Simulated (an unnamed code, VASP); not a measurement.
# One calculation of B2P3, two programs

```
B P
1.0
     2.51926   -2.76037    0.00000
     2.51926    2.76037    0.00000
     0.00000    0.00000    6.27430
B P
2 3
Cartesian
  0.0000 0.0000 1.7684
  0.0000 0.0000 4.5059
  2.5193 1.3968 3.1371
  2.5193 -1.3968 3.1371
  0.0000 0.0000 0.0000
```

Alike in both runs: functional PBE; k mesh 10 × 10 × 6; occupations gaussian, width 0.1 eV; no spin polarisation.

The unnamed code relaxed the structure, and its values are those at the end. VASP's run is a single point on that final structure, the one shown.

|  | VASP | unnamed code |
| --- | --- | --- |
| version | VASP 6.6.1 | unnamed code |
| potentials or method | VASP PAW PBE potentials, release 64 (B, P) | scalar-relativistic, plane waves, PAW |
| plane-wave cutoff (eV) | 520 | 420 |
| valence electrons in the cell | 21 | 21 |

```csv
,VASP,unnamed code,unnamed code less VASP
gap on the k mesh at the Fermi level (eV),none,none,-
pressure (GPa),-0.1,0.0,+0.14
rms of the force components (eV/Å),0.013,0.001,-0.0122
```

A gap of «none» marks a metal or a gap that the smearing closes. The functional is the same, so the differences come from potentials, cutoffs and numerics.

Run times:

|  | unnamed code | VASP |
| --- | --- | --- |
| wall time | 78 s | not given |
| run on | 1 thread | 1 core |
| processor | Arm Neoverse V1 | Intel Xeon Platinum 8375C (Ice Lake) |
| launch command | `dft run input.yaml --threads 1 --pin off --max-ram 2560MiB --backend cpu --events-out ev --progress --plain --runs-dir out` | `mpirun -np 1 vasp_std > vasp.out` |

Each time is that of a single run on a shared host, so it is rough. The unnamed code's time covers its whole relaxation, of 6 steps. The unnamed code was a development build. These times show the scale of the cost.
